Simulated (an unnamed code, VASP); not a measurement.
# One calculation of LaSCl, two programs

```
La S Cl
1.0
     4.32971    0.00000    0.00000
    -2.16486    3.74964    0.00000
     0.00000    0.00000   32.00000
La S Cl
1 1 1
Direct
  0.00000 0.00000 0.50471
  0.33333 0.66667 0.54158
  0.66667 0.33333 0.45371
```

Alike in both runs: task single point; functional r2SCAN; k mesh 6 × 6 × 1; occupations gaussian, width 0.02 eV; no spin polarisation.

```csv
,VASP,unnamed code
version,VASP 6.6.1,unnamed code
potentials or method,"VASP PAW PBE potentials, release 64 (La, S, Cl)","scalar-relativistic, plane waves, PAW"
plane-wave cutoff (eV),440,500
valence electrons in the cell,24,24
```

The unnamed code gave:

* gap on the k mesh at the Fermi level (eV): 3.97
* least direct gap on the mesh (eV): 4.05
* rms of the force components (eV/Å): 0.022

Q: Estimate VASP's values.

A: gap on the k mesh at the Fermi level (eV): 4.00; least direct gap on the mesh (eV): 4.08; rms of the force components (eV/Å): 0.015.

VASP's potentials were made for PBE, not for r2SCAN. Atom by atom the forces differ by 0.007 eV/Å (rms over components). The unnamed code's warnings: xc potential rough in thin density.

Neither program's run includes spin-orbit coupling.

Run times:

|  | VASP | unnamed code |
| --- | --- | --- |
| wall time | not given | 21 s |
| run on | 1 core | 2 threads |
| processor | Intel Xeon 8481C | AMD EPYC 7R43 (Zen 3) |
| launch command | `mpirun -np 1 vasp_std > vasp.out` | `dft run input.yaml --threads 2 --pin off --max-ram 5632MiB --backend cpu --events-out ev --progress --plain --runs-dir out` |

Each time is that of a single run on a shared host, so it is rough. A run may also have computed things that aren't shown. The unnamed code was a development build.
